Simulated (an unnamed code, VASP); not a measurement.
**One calculation of MoS2, two programs**

```
S Mo
1.0
     3.20459    0.00000    0.00000
    -1.60229    2.77525    0.00000
     0.00000    0.00000   24.52000
S Mo
2 1
Direct
  0.66667 0.33333 0.30890
  0.66667 0.33333 0.43497
  0.33333 0.66667 0.37192
```

Alike in both runs: task single point; functional r2SCAN; dispersion rVV10; k mesh 12 × 12 × 1; occupations gaussian, width 0.04 eV; no spin polarisation.

```csv
,VASP,unnamed code
version,VASP 6.6.1,unnamed code
potentials or method,"VASP PAW PBE potentials, release 64 (S, Mo_sv), cutoff 440 eV","scalar-relativistic, plane waves, PAW"
valence electrons in the cell,26,26
```

```csv
,VASP,unnamed code,unnamed code less VASP
gap on the k mesh at the Fermi level (eV),1.53,1.52,-0.014
least direct gap on the mesh (eV),1.70,1.69,-0.008
rms of the force components (eV/Å),0.006,0.004,-0.0015
```

VASP's potentials were made for PBE, not for r2SCAN. The unnamed code's warnings: xc potential rough in thin density.

How long it took:

|  | VASP | unnamed code |
| --- | --- | --- |
| wall time | not given | 25 s |
| run on | 1 core | 2 threads |
| processor | Intel Xeon 8259CL | Intel Xeon Platinum 8488C (Sapphire Rapids) |
| launch command | `mpirun -np 1 vasp_std > vasp.out` | `dft run input.yaml --threads 2 --pin off --max-ram 5120MiB --backend cpu --events-out ev --progress --plain --runs-dir out` |

Each time is that of a single run on a shared host, so it is rough. A run may also have computed things that aren't shown. The unnamed code was a development build.
